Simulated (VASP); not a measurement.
Set up this calculation in VASP 6.6.1, as the native input.

```yaml
Task: single point
Functional: LDA
Potentials_or_basis: VASP PAW LDA potentials, release 64 (Sn_d)
Cutoff: 500 eV
k_mesh: 10 × 10 × 10
Occupations: fermi-dirac, width 0.1 eV
Spin: no spin polarisation
Dipole_correction: no
Further_INCAR_settings: ALGO = Normal; EDIFF = 1e-06; NBANDS = 21
```

The structure of Sn lies in POSCAR:

```
Sn
1.0
    3.2377671241      3.2377671241      0.0000000000
   -3.2377671241      3.2377671241      0.0000000000
    0.0000000000      3.2377671241      3.2377671241
Sn
2
Direct
    0.5000000000      0.5000000000      0.0000000000
    0.7500000000      0.2500000000      0.5000000000
```

This isn't the form of Sn at room conditions, which is tetragonal (white tin).

The input as run:

INCAR

```
PREC = Accurate
ENCUT = 500
EDIFF = 1E-6
ISMEAR = -1
SIGMA = 0.1
LREAL = False
LASPH = True
NELM = 120
ALGO = Normal
ISIF = 2
LWAVE = False
LCHARG = True
GGA = CA
LELF = True
LVHAR = True
NBANDS = 21
GGA_COMPAT = False
```

KPOINTS

```
regular mesh
0
Gamma
  10 10 10
```

Potentials or basis: VASP PAW LDA potentials, release 64 (Sn_d).

Run with:

```console
$ cat potpaw_LDA.64/Sn_d/POTCAR > POTCAR
$ mpirun -np 1 vasp_std > vasp.out
```

Results of the run:

The pressure is 0.0 GPa. The band gap on the k mesh is zero (bands 14 and 15 overlap by 0.17 eV).

Caveat: spin-orbit coupling is left out, which moves the levels of the heavy elements.

It took 26 s on 1 thread of Intel Xeon 8481C, with other jobs on the host, peak memory 0.2 GiB.
